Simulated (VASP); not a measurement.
Here is a VASP 6.6.1 calculation.

INCAR

```
PREC = Accurate ; ENCUT = 500
EDIFF = 1E-7 ; ISMEAR = 0
SIGMA = 0.1 ; LREAL = False
LASPH = True ; NELM = 120
ALGO = Normal ; ISIF = 3
LWAVE = False ; LCHARG = False
GGA = PS ; IBRION = 2
NSW = 70 ; EDIFFG = -0.004
PSTRESS = 1000.0 ; GGA_COMPAT = False
NELMIN = 4
```

The input KPOINTS:

```
Automatic mesh
0
Gamma
  18 18 18
```

Contents of POSCAR:

```
Hf
1.0
   -1.5394344056      1.5394344056      1.5394344056
    1.5394344056     -1.5394344056      1.5394344056
    1.5394344056      1.5394344056     -1.5394344056
Hf
1
Direct
    0.0000000000      0.0000000000      0.0000000000
```

Potentials or basis: VASP PAW PBE potentials, release 64 (Hf_pv).

Launch:

```bash
$ cat potpaw_PBE.64/Hf_pv/POTCAR > POTCAR
$ mpirun -np 1 vasp_std > vasp.out
```

Task: Predict the relaxed cell.

Result: a = 2.606 Å, b = 2.606 Å, c = 2.606 Å, α = 109.47°, β = 109.47°, γ = 109.47°.

Task: Predict the relaxed volume.

Result: 13.62 Å³/atom.

Final structure:
```
CELL_PARAMETERS angstrom
-1.50435 1.50435 1.50435
1.50435 -1.50435 1.50435
1.50435 1.50435 -1.50435
ATOMIC_POSITIONS crystal
Hf 0.00000 0.00000 0.00000
```

Caveat: the cell is relaxed towards a set pressure, so the run minimises the enthalpy, not the energy; the PAW data sets were made with another functional, which shifts forces and pressure a little.

Run time: the PBEsol cell relaxation behind this needed 61 s on one MPI rank of Intel Xeon 8481C. The host was shared, so the time is rough.
